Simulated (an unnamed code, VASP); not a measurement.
## La: VASP beside the unnamed code

INCAR

```
SYSTEM = La
PREC = Accurate
ENCUT = 600
EDIFF = 1E-6
ISMEAR = -1
SIGMA = 0.08
LREAL = .False.
LASPH = .True.
NELM = 80
ALGO = Normal
ISIF = 3
LWAVE = .False.
LCHARG = .False.
GGA = PE
IBRION = 2
NSW = 100
EDIFFG = -0.005
```

The input KPOINTS:

```
Automatic mesh
0
Gamma
  13 13 13
  0 0 0
```

File POSCAR:

```
La
1.0
    0.0000000000      2.4275564634      2.4275564634
    2.4275564634      0.0000000000      2.4275564634
    2.4275564634      2.4275564634      0.0000000000
La
1
Direct
    0.0000000000      0.0000000000      0.0000000000
```

Input for the unnamed code:

```yaml
crystal:
  lattice:
    - [0.0, 2.4275564634, 2.4275564634]
    - [2.4275564634, 0.0, 2.4275564634]
    - [2.4275564634, 2.4275564634, 0.0]
  atoms:
    - { symbol: La, position: [0.0, 0.0, 0.0] }
kpoints:
  mp_grid: { grid: [13, 13, 13] }
scf:
  occupations: { method: fermi_dirac, width: 0.08 }
hamiltonian:
  xc: pbe
  pseudopotentials: { kind: paw }
output:
  forces: true
  stress: true
  write_density: true
  write_potential: true
  elf: true
  volumetric_format: npy
relax:
  f_tol: 0.005
  max_steps: 80
  cell: {}
```

Alike in both runs: task relaxation of cell and atoms; functional PBE; k mesh 13 × 13 × 13; occupations fermi-dirac, width 0.08 eV; no spin polarisation.

|  | VASP | unnamed code |
| --- | --- | --- |
| version | VASP 6.6.1 | unnamed code |
| potentials or method | VASP PAW PBE potentials, release 64 (La) | PAW with the unnamed code's default frozen-core files, scalar-relativistic |
| plane-wave cutoff (eV) | 600 | 420 |
| valence electrons in the cell | 11 | 11 |

The unnamed code gave:

| Quantity | Value |
| --- | --- |
| relaxed volume (Å³/atom) | 36.84 |
| relaxed length of the cell vector where the two differ most in proportion (Å) | 3.735 |

**Question.** Which values does VASP return?

**Answer.** Relaxed volume (Å³/atom): 36.95; relaxed length of the cell vector where the two differ most in proportion (Å): 3.738.

Neither program's run includes spin-orbit coupling. Noted on VASP's run: the volume moved by over 15 %.

Cost of the runs:

- unnamed code: 17 s of wall time on 1 thread (processor not recorded), started by `dft run input.yaml --threads 1 --pin off --max-ram 2048MiB --backend cpu --events-out ev --progress --plain --runs-dir out`.

Each time is that of a single run on a shared host, so it is rough. The unnamed code's time covers its whole relaxation, of 8 steps. The unnamed code was a development build.
